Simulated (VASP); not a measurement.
Input of a VASP 6.6.1 run:

Contents of INCAR:

```
SYSTEM = PtSe2
ALGO     = Normal         ! electronic algorithm
EDIFF    = 1E-6           ! SCF threshold, eV
ENCUT    = 500            ! plane-wave cutoff, eV
GGA      = PE             ! functional
GGA_COMPAT= .False.      
ISIF     = 2              ! what is computed and relaxed
ISMEAR   = -1             ! smearing method
LASPH    = .True.         ! aspherical terms in the spheres
LCHARG   = .False.        ! write CHGCAR
LREAL    = .False.        ! projectors in reciprocal space
LWAVE    = .False.        ! write WAVECAR
NBANDS   = 18             ! bands
NELM     = 120            ! most SCF steps
PREC     = Accurate       ! precision mode
SIGMA    = 0.02           ! smearing width, eV
```

File KPOINTS:

```
k-points
0
Gamma
  4 4 4
  0 0 0
```

The input POSCAR:

```
PtSe2
1.0
    3.7286599650      0.0000000000      0.0000000000
   -1.8643299825      3.2291142518      0.0000000000
    0.0000000000      0.0000000000      5.2770333951
Pt Se
1 2
Direct
    0.0000000000      0.0000000000      0.0000000000
    0.3333333333      0.6666666667      0.2462223074
    0.6666666667      0.3333333333      0.7537776926
```

Potentials or basis: VASP PAW PBE potentials, release 64 (Pt, Se).

The run is started by

```sh
$ cat potpaw_PBE.64/Pt/POTCAR potpaw_PBE.64/Se/POTCAR > POTCAR
$ mpirun -np 1 vasp_std > vasp.out
```

(1) What does it give for the largest force?

(2) What does it give for the pressure?

(3) Predict the band gap on the k mesh.

Results:

(1) 0.230 eV/Å.

(2) 3.6 GPa.

(3) zero (bands 11 and 12 overlap by 0.19 eV).

Caveat: the k points lie up to 0.49 Å⁻¹ apart; spin-orbit coupling is left out, which moves the levels of the heavy elements.

Cost: the PBE single point behind this (3 atoms in its input) took 22 s on one MPI rank of Intel Xeon 8481C. The host was shared with other jobs.
